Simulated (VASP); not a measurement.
Si2Bi2Se: single point with PBE

Si2Bi2Se:

```xyz
5
Lattice="3.0484 -4.1868 0.0493 3.0484 4.1868 0.0493 -0.0931 0.0000 5.5223" Properties=species:S:1:pos:R:3 pbc="T T T"
Si    1.5242   -2.0934    0.0247
Si    1.5242    2.0934    0.0247
Bi    1.4776    2.0934    2.7858
Bi    1.4776   -2.0934    2.7858
Se    0.0000    0.0000    0.0000
```

The cell was generated, and may not be a known phase.

* Program: VASP 6.6.1
* Task: single point
* Functional: PBE
* Potentials or basis: VASP PAW PBE potentials, release 64 (Si, Bi_d, Se)
* Cutoff: 500 eV
* k mesh: 3 × 3 × 2
* Occupations: gaussian, width 0.15 eV
* Spin: no spin polarisation

```
Pressure               : 0.2 GPa
Band gap on the k mesh : zero (bands 22 and 23 overlap by 1.48 eV)
```

Stress tensor (GPa, compression positive):
```
0.49 0.00 0.02
0.00 0.00 0.00
0.02 0.00 0.14
```

Levels at points of the mesh, in eV from the Fermi level:
```tsv
k point	band 19	band 20	band 21	band 22	band 23	band 24	band 25	band 26
(0.00, 0.00, 0.00)	-3.40	-2.65	-1.12	-0.56	0.40	1.12	2.73	3.41
(0.00, 0.00, 0.50)	-2.33	-1.22	-0.45	-0.23	0.34	1.35	2.69	3.15
```

It took 29 s on 1 thread of Intel(R) Xeon(R) Processor (Emerald Rapids), with other jobs on the host, peak memory 0.25 GiB.

Caveat: the k points lie up to 0.57 Å⁻¹ apart, too coarse for converged energies and pressures of a metal; spin-orbit coupling is left out, which moves the levels of the heavy elements.
